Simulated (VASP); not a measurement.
# Si7CO16 (a cell with a defect) in VASP: single point with PBE

Aim: the single point of Si7CO16 (a cell with a defect) with PBE.

All numbers are computed with VASP 6.6.1; they aren't measurements. Logs are shortened: lines on timing, memory, paths and dates and some standing lists are left out, and cuts for length are marked.

### 1 The cell of the first run

The cell holds a defect, 24 atoms: a = 8.562 Å, b = 8.562 Å, c = 7.046 Å, α = 65.70°, β = 65.70°, γ = 48.59°.

### 2 Single point, PBE

INCAR reads:

```
ALGO = Normal
EDIFF = 1E-6
ENCUT = 520
GGA = PE
ISIF = 2
ISMEAR = -1
LASPH = T
LCHARG = F
LREAL = Auto
LWAVE = F
NBANDS = 82
NELM = 100
PREC = Accurate
SIGMA = 0.01
```

KPOINTS reads:

```
k-points
0
Gamma
  3 3 3
```

POSCAR reads:

```
Si7CO16
1.0
    0.0000000000      4.9820000000      6.9630000000
    4.9820000000      0.0000000000      6.9630000000
    4.9820000000      4.9820000000      0.0000000000
C Si O
1 7 16
Direct
    0.0000000000      0.0000000000      0.2906253376
    0.5000000000      0.5000000000      0.7908187851
    0.3863122771      0.8471895993      0.3632751473
    0.9328463205      0.3110733736      0.8983471294
    0.2471186711      0.2526535612      0.4596275791
    0.7528813289      0.7473464388      0.9593998114
    0.0671536795      0.6889266264      0.1422668235
    0.6136877229      0.1528104007      0.5967770237
    0.0395472338      0.1198546128      0.1002619071
    0.4856508469      0.6787924009      0.5745803594
    0.3365522981      0.0720641913      0.3412908187
    0.9102310189      0.5137295564      0.9016623968
    0.4407457032      0.2429701020      0.4672490076
    0.8851938172      0.7869820027      1.0214394837
    0.2916749033      0.6188471451      0.9743528164
    0.8238562564      0.1365977119      0.4269494911
    0.0897689811      0.4862704436      0.3256229721
    0.6634477019      0.9279358087      0.7499073082
    0.1148061828      0.2130179973      0.6936153036
    0.5592542968      0.7570298980      0.1509648129
    0.1761437436      0.8634022881      0.3874034594
    0.7083250967      0.3811528549      0.8848748648
    0.5143491531      0.3212075991      0.7390236072
    0.9604527662      0.8801453872      0.2596637537
```

Potentials or basis: VASP PAW PBE potentials, release 64 (C, Si, O).

On the command line:

```sh
cat potpaw_PBE.64/C/POTCAR potpaw_PBE.64/Si/POTCAR potpaw_PBE.64/O/POTCAR > POTCAR
mpirun -np 1 vasp_std > vasp.out
```

OUTCAR:

```text
EDIFF = 1E-6
   ENCUT = 520
   GGA = PE
   ISIF = 2
   ISMEAR = -1
   LASPH = T
   LREAL = Auto
   NELM = 100
   PREC = Accurate

 ion  position               nearest neighbor table
   1  0.000  0.000  0.291-  24 1.39   9 1.39  21 1.40  16 1.40
   2  0.500  0.500  0.791-  10 1.63  23 1.63  22 1.63  15 1.63
   3  0.386  0.847  0.363-  11 1.62  20 1.63  10 1.63  21 1.65   5 3.12   6 3.13
   4  0.933  0.311  0.898-  19 1.62  12 1.62  22 1.63   9 1.65   6 3.11   5 3.11
   5  0.247  0.253  0.460-  19 1.62  17 1.62  11 1.63  13 1.63   7 3.11   4 3.11   3 3.12   8 3.13

   6  0.753  0.747  0.959-  14 1.62  12 1.62  18 1.63  20 1.63   4 3.11   7 3.11   8 3.12   3 3.13

   7  0.067  0.689  0.142-  14 1.62  17 1.62  15 1.63  24 1.65   5 3.11   6 3.11
   8  0.614  0.153  0.597-  18 1.62  13 1.63  23 1.63  16 1.65   6 3.12   5 3.13
   9  0.040  0.120  0.100-   1 1.39   4 1.65
  10  0.486  0.679  0.575-   2 1.63   3 1.63
  11  0.337  0.072  0.341-   3 1.62   5 1.63
  12  0.910  0.514  0.902-   4 1.62   6 1.62
  13  0.441  0.243  0.467-   8 1.63   5 1.63
  14  0.885  0.787  0.021-   6 1.62   7 1.62
[... 8 lines left out ...]
  23  0.514  0.321  0.739-   2 1.63   8 1.63
  24  0.960  0.880  0.260-   1 1.39   7 1.65

  LATTYP: Found a body centered tetragonal cell.
 ALAT       =     7.0456119677
 C/A-ratio  =     1.9765493847

  Lattice vectors:

 A1 = (  -4.9820000000,   0.0000000000,   6.9630000000)
 A2 = (   4.9820000000,   0.0000000000,   6.9630000000)
 A3 = (   0.0000000000,   4.9820000000,  -6.9630000000)

Analysis of symmetry for initial positions (statically):
=====================================================================
 Subroutine PRICEL returns:
 Original cell was already a primitive cell.

 Routine SETGRP: Setting up the symmetry group for a
 body centered tetragonal supercell.

 Subroutine GETGRP returns: Found  2 space group operations
 (whereof  2 operations were pure point group operations)
 out of a pool of 16 trial point group operations.

The static configuration has the point symmetry C_2 .

Analysis of symmetry for dynamics (positions and initial velocities):
=====================================================================
 Subroutine PRICEL returns:
 Original cell was already a primitive cell.

 Routine SETGRP: Setting up the symmetry group for a
 body centered tetragonal supercell.

 Subroutine GETGRP returns: Found  2 space group operations
 (whereof  2 operations were pure point group operations)
 out of a pool of 16 trial point group operations.

The dynamic configuration has the point symmetry C_2 .

 Subroutine INISYM returns: Found  2 space group operations
 (whereof  2 operations are pure point group operations),
 and found     1 'primitive' translations

----------------------------------------------------------------------------------------

                                     Primitive cell

  volume of cell :     345.6478

  direct lattice vectors                    reciprocal lattice vectors
     0.000000000  4.982000000  6.963000000    -0.100361301  0.100361301  0.071808129
     4.982000000  0.000000000  6.963000000     0.100361301 -0.100361301  0.071808129
     4.982000000  4.982000000  0.000000000     0.100361301  0.100361301 -0.071808129

  length of vectors
     8.561757588  8.561757588  7.045611968     0.159063474  0.159063474  0.159063474

  position of ions in fractional coordinates (direct lattice)
     0.000000000  0.000000000  0.290625338
     0.500000000  0.500000000  0.790818785
     0.386312277  0.847189599  0.363275147
     0.932846320  0.311073374  0.898347129
     0.247118671  0.252653561  0.459627579
     0.752881329  0.747346439  0.959399811
[... 16 lines left out ...]
     0.514349153  0.321207599  0.739023607
     0.960452766  0.880145387  0.259663754

  ion indices of the primitive-cell ions
   primitive index   ion index
                 1           1
                 2           2
                 3           3
                 4           4
                 5           5
                 6           6
[... 16 lines left out ...]
                23          23
                24          24

----------------------------------------------------------------------------------------

 KPOINTS: k-points

Automatic generation of k-mesh.
 Grid dimensions read from file:
 generate k-points for:    3    3    3

 Generating k-lattice:

  Cartesian coordinates                     Fractional coordinates (reciprocal lattice)
    -0.033453767  0.033453767  0.023936043     0.333333333  0.000000000  0.000000000
     0.033453767 -0.033453767  0.023936043     0.000000000  0.333333333  0.000000000
     0.033453767  0.033453767 -0.023936043     0.000000000  0.000000000  0.333333333

  Length of vectors
     0.053021158  0.053021158  0.053021158

  Shift w.r.t. Gamma in fractional coordinates (k-lattice)
     0.000000000  0.000000000  0.000000000

 Subroutine IBZKPT returns following result:
 ===========================================

 Found     10 irreducible k-points:

 Following reciprocal coordinates:
            Coordinates               Weight
  0.000000  0.000000  0.000000      1.000000
  0.333333  0.000000  0.000000      2.000000
  0.000000  0.000000 -0.333333      4.000000
  0.000000  0.333333  0.000000      2.000000
  0.333333  0.333333  0.000000      2.000000
 -0.333333  0.333333  0.000000      2.000000
  0.333333  0.333333 -0.333333      2.000000
  0.333333  0.000000  0.333333      4.000000
 -0.333333  0.000000  0.333333      4.000000
  0.000000 -0.333333  0.333333      4.000000
   k-points           NKPTS =     10   k-points in BZ     NKDIM =     10   number of bands    NBANDS=     82
   number of dos      NEDOS =    301   number of ions     NIONS =     24
   total plane-waves  NPLWV = 221184
   dimension x,y,z NGX =    64 NGY =   64 NGZ =   54
   dimension x,y,z NGXF=   128 NGYF=  128 NGZF=  108
   ions per type =               1   7  16
   NGX,Y,Z   is equivalent  to a cutoff of  12.43, 12.43, 12.74 a.u.
   NGXF,Y,Z  is equivalent  to a cutoff of  24.85, 24.85, 25.48 a.u.
 SYSTEM =  unknown system
   PREC   = accura    normal or accurate (medium, high low for compatibility)
   ISTART =      0    job   : 0-new  1-cont  2-samecut
   ICHARG =      2    charge: 1-file 2-atom 10-const
   ISPIN  =      1    spin polarized calculation?
   LNONCOLLINEAR =      F non collinear calculations
   LSORBIT =      F    spin-orbit coupling
   LASPH  =      T    aspherical Exc in radial PAW
   ENCUT  =  520.0 eV  38.22 Ry    6.18 a.u.  15.92 15.92 13.10*2*pi/ulx,y,z
   NELM   =    100;   NELMIN=  2; NELMDL= -5     # of ELM steps
   EDIFF  = 0.1E-05   stopping-criterion for ELM
   LREAL  =      T    real-space projection
   EDIFFG = 0.1E-04   stopping-criterion for IOM
   NSW    =      0    number of steps for IOM
   IBRION =     -1    ionic relax: 0-MD 1-quasi-New 2-CG
   NFREE  =      0    steps in history (QN), initial steepest desc. (CG)
   ISIF   =      2    stress and relaxation
   ISYM   =      2    0-nonsym 1-usesym 2-fastsym
   POTIM  = 0.5000    time-step for ionic-motion
   TEBEG  =    0.0;   TEEND  =   0.0 temperature during run
   PSTRESS=    0.0 pullay stress
   NELECT =     128.0000    total number of electrons
   NUPDOWN=      -1.0000    fix difference up-down
   EMIN   =  10.00;   EMAX   =-10.00  energy-range for DOS
   EFERMI =   0.00;   METHOD = LEGACY
   ISMEAR =    -1;   SIGMA  =   0.01  broadening in eV -4-tet -1-fermi 0-gaus
   EFERMI_NEDOS =   21; number of points for ismear=-14 and -15
   IALGO  =     38    algorithm
   IMIX   =      4    mixing-type and parameters
     AMIX     =   0.40;   BMIX     =  1.00
     AMIX_MAG =   1.60;   BMIX_MAG =  1.00
  volume/ion in A,a.u.               =      14.40        97.19
  Fermi-wavevector in a.u.,A,eV,Ry     =   1.175620  2.221599 18.804365  1.382082
  Thomas-Fermi vector in A             =   2.311997
   LORBIT       =      0    0 simple, 1 ext, 2 COOP (PROOUT), +10 PAW based schemes
   GGA     = PE    functional components
   LHFCALC =     F    Hartree Fock is set to
   AEXX    =    0.0000 exact exchange contribution
   IVDW    =     0    specifies the selected vdW correction
   LEPSILON=     F    determine dielectric tensor
   LRPA    =     F    only Hartree local field effects (RPA)
 non-spin polarized calculation
  energy-cutoff  :      520.00
  volume of cell :      345.65
 maximum number of plane-waves:      9331
   NGX = 31   NGY = 31   NGZ = 27

 number of electron     128.0000007 magnetization

 Free energy of the ion-electron system (eV)
  ---------------------------------------------------
  ext. energy  EPLUGINS =         0.00000000
  ---------------------------------------------------
  free energy    TOTEN  =      -187.40220801 eV

  energy without entropy =     -187.40220801  energy(sigma->0) =     -187.40220801

 E-fermi :   0.2477     XC(G=0):  -8.3086

 val. band max:       -0.0101966328   @ k =   0.0000   0.0000   0.0000
 cond. band min:       5.4652745082   @ k =   0.0000   0.0000   0.0000
 fundamental gap:      5.4754711410
 Fermi energy:         0.2477317501

 k-point     1 :       0.0000    0.0000    0.0000
  band No.  band energies     occupation
      1     -21.5892      2.00000
      2     -19.2648      2.00000
      3     -18.8050      2.00000
      4     -18.7408      2.00000
      5     -18.7069      2.00000
      6     -18.6067      2.00000
[... 68 lines left out ...]
     75       9.1976      0.00000
     76       9.2476      0.00000

 k-point     2 :       0.3333    0.0000    0.0000
  band No.  band energies     occupation
      1     -21.5860      2.00000
      2     -19.2400      2.00000
      3     -18.9914      2.00000
      4     -18.9181      2.00000
      5     -18.5995      2.00000
      6     -18.4985      2.00000
[... 624 lines left out ...]
 k-point    10 :       0.0000   -0.3333    0.3333
  band No.  band energies     occupation
      1     -21.5840      2.00000
      2     -19.1961      2.00000
      3     -19.0604      2.00000
      4     -19.0246      2.00000
      5     -18.4552      2.00000
      6     -18.3654      2.00000
[... 68 lines left out ...]
     75       9.2295      0.00000
     76       9.3061      0.00000
 [bands above 76 left out]

------------------------ aborting loop because EDIFF is reached ----------------------------------------

  FORCE on cell =-STRESS in cart. coord.  units (eV):
  Direction    XX          YY          ZZ          XY          YZ          ZX
  --------------------------------------------------------------------------------------
  -------------------------------------------------------------------------------------
  Total       -2.8942609     -2.8942609     -1.8267973      0.1258626     -0.3886480      0.3886485
  in kB      -13.4157337    -13.4157337     -8.4677318      0.5834093     -1.8014957      1.8014976
  external PRESSURE =     -11.7663997 kB  Pullay stress =       0.0000000 kB

 VOLUME and BASIS-vectors are now :
 -----------------------------------------------------------------------------
  energy-cutoff  :      520.00
  volume of cell :      345.65
      direct lattice vectors                 reciprocal lattice vectors
     0.000000000  4.982000000  6.963000000    -0.100361301  0.100361301  0.071808129
     4.982000000  0.000000000  6.963000000     0.100361301 -0.100361301  0.071808129
     4.982000000  4.982000000  0.000000000     0.100361301  0.100361301 -0.071808129

 POSITION                                       TOTAL-FORCE (eV/Angst)
 -----------------------------------------------------------------------------------
      1.44790      1.44790      0.00000         0.019035      0.019035      0.000000
      6.43086      6.43086      6.96300         0.030520      0.030520      0.000000
      6.03054      3.73444      8.58887        -0.020939      0.013229     -0.000645
      6.02533      9.12301      8.66141        -0.018848      0.023266     -0.004649
      3.54858      3.52101      3.47991        -0.019976     -0.019069      0.001226
      8.50301      8.53058     10.44609        -0.019069     -0.019976     -0.001226
[... 16 lines left out ...]
      5.28207      6.24430      5.81798        -0.013677     -0.004646      0.007761
      5.67853      6.07862     12.81608        -0.048891     -0.015985     -0.064854
 -----------------------------------------------------------------------------------
    total drift:                               -0.002768     -0.002799      0.000039

  FREE ENERGIE OF THE ION-ELECTRON SYSTEM (eV)
  ---------------------------------------------------
  free  energy   TOTEN  =      -187.4022080097 eV

  energy  without entropy=     -187.4022080097  energy(sigma->0) =     -187.40220801
```

Wall time 9.7 min (1 thread of Intel Xeon 8481C, shared host); peak memory 0.58 GiB.

Results:

- Free energy: -187.4022 eV
- Pressure: -1.2 GPa
- Largest force: 0.099 eV/Å
- Band gap on the k mesh: 5.48 eV

Forces in eV/Å, atoms in the order of the input:
```
C    0.019  0.019  0.000
Si   0.031  0.031  0.000
Si  -0.021  0.013 -0.001
Si  -0.019  0.023 -0.005
Si  -0.020 -0.019  0.001
Si  -0.019 -0.020 -0.001
Si   0.023 -0.019  0.005
Si   0.013 -0.021  0.001
O   -0.016 -0.049  0.065
O   -0.005 -0.014 -0.008
O    0.008  0.004 -0.006
O    0.005 -0.003 -0.007
O    0.005  0.001 -0.003
O   -0.007 -0.001  0.001
O   -0.007 -0.003  0.000
O    0.093 -0.018 -0.026
O   -0.003  0.005  0.007
O    0.004  0.008  0.006
O   -0.001 -0.007 -0.001
O    0.001  0.005  0.003
O   -0.018  0.093  0.026
O   -0.003 -0.007  0.000
O   -0.014 -0.005  0.008
O   -0.049 -0.016 -0.065
```

Levels at points of the mesh, in eV from the valence-band top:
```csv
k point,band 60,band 61,band 62,band 63,band 64,band 65,band 66,band 67,band 68,band 69
"(0.00, 0.00, 0.00)",-0.62,-0.58,-0.35,-0.28,0.00,5.48,8.16,8.33,8.56,8.62
```
